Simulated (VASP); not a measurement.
A run of VASP 6.6.1 is set up as follows.

The input INCAR:

```
SYSTEM = CuO
PREC = Accurate
ENCUT = 520
EDIFF = 1E-6
ISMEAR = -1
SIGMA = 0.05
LREAL = .FALSE.
LASPH = .TRUE.
NELM = 150
ALGO = Fast
ISIF = 2
LWAVE = .FALSE.
LCHARG = .FALSE.
LMAXMIX = 4
LDAU = .TRUE.
LDAUTYPE = 2
LDAUL = 2 -1
LDAUU = 8 0
LDAUJ = 0 0
LDAUPRINT = 1
GGA = PS
NBANDS = 25
```

Contents of KPOINTS:

```
regular mesh
0
G
  10 10 5
  0 0 0
```

File POSCAR:

```
CuO
1.0
    2.3418500000     -1.7113000000      0.0000000000
    2.3418500000      1.7113000000      0.0000000000
   -0.8500274268      0.0000000000      5.0578693947
Cu O
2 2
Direct
    0.5000000000      0.0000000000      0.5000000000
    0.0000000000      0.5000000000      0.0000000000
    0.4184000000      0.5816000000      0.7500000000
    0.5816000000      0.4184000000      0.2500000000
```

Potentials or basis: VASP PAW PBE potentials, release 64 (Cu, O).

Run with:

```console
$ cat potpaw_PBE.64/Cu/POTCAR potpaw_PBE.64/O/POTCAR > POTCAR
$ mpirun -np 1 vasp_std > vasp.out
```

Problem. What does it give for the band gap on the k mesh?

Solution. Zero (bands 17 and 18 overlap by 0.68 eV).

Problem. Estimate the largest force.

Solution. 0.283 eV/Å.

Eigenvalues of the final occupation matrices:
```csv
site,spin,trace,eigenvalues
site 1 d,1,4.70,0.81 0.96 0.97 0.97 0.98
site 1 d,2,4.70,0.81 0.96 0.97 0.97 0.98
site 2 d,1,4.70,0.81 0.96 0.97 0.97 0.98
site 2 d,2,4.70,0.81 0.96 0.97 0.97 0.98
```

Caveat: the PAW data sets were made with another functional, which shifts forces and pressure a little; U without spin polarisation on a metal has little footing.

Time and hardware: the PBEsol+U single point behind this (4 atoms in its input) took 2.8 min on one MPI rank of virtual AMD Turin. The host was shared with other jobs.
